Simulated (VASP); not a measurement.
**MgS: single point with PBEsol**

MgS:

```
Mg S
1.0
     4.19800    0.00000    0.00000
     0.00000    5.93686    0.00000
     0.00000    0.00000    3.84185
Mg S
2 2
Direct
  0.00000 0.00000 0.00000
  0.50000 0.50000 0.50000
  0.50000 0.25000 0.00000
  0.00000 0.75000 0.50000
```

```yaml
Program: VASP 6.6.1
Task: single point
Functional: PBEsol
Potentials_or_basis: VASP PAW PBE potentials, release 64 (Mg, S)
Cutoff: 600 eV
k_mesh: 4 × 4 × 6
Occupations: gaussian, width 0.1 eV
Spin: no spin polarisation
Dipole_correction: no
Further_INCAR_settings: ALGO = Normal; EDIFF = 1e-06; NBANDS = 16
```

```
Pressure               : -2.8 GPa
Largest force          : 0.392 eV/Å
Band gap on the k mesh : 2.75 eV
```

Forces in eV/Å, atoms in the order of the input:
```
Mg   0.000  0.392  0.000
Mg   0.000  0.392  0.000
S    0.000 -0.392  0.000
S    0.000 -0.392  0.000
```

Stress tensor (GPa, compression positive):
```
-6.17  0.00  0.00
 0.00 -3.60  0.00
 0.00  0.00  1.52
```

Levels at points of the mesh, in eV from the valence-band top:
| k point | band 6 | band 7 | band 8 | band 9 | band 10 | band 11 |
| --- | --- | --- | --- | --- | --- | --- |
| (0.00, 0.00, 0.00) | -0.32 | -0.31 | 0.00 | 2.75 | 3.51 | 5.60 |
| (0.50, 0.00, 0.00) | -1.71 | -0.26 | -0.26 | 6.28 | 6.28 | 6.34 |
| (0.00, 0.50, 0.00) | -0.88 | -0.41 | -0.41 | 4.50 | 4.50 | 6.31 |
| (0.50, 0.50, 0.00) | -0.59 | -0.25 | -0.25 | 4.66 | 4.66 | 7.05 |
| (0.00, 0.00, 0.50) | -1.56 | -0.55 | -0.55 | 5.77 | 5.77 | 6.18 |
| (0.50, 0.00, 0.50) | -1.26 | -1.25 | -1.25 | 3.51 | 3.51 | 5.16 |
| (0.00, 0.50, 0.50) | -0.71 | -0.54 | -0.54 | 4.43 | 4.43 | 6.97 |
| (0.50, 0.50, 0.50) | -1.89 | -1.48 | -1.48 | 4.96 | 4.96 | 7.15 |

Run time: 50 s on 1 thread of Intel Xeon 8481C (shared host), peak memory 0.25 GiB.

Caveat: the stress differs along the axes, from -6 to 2 GPa; the PAW data sets were made with another functional, which shifts forces and pressure a little.
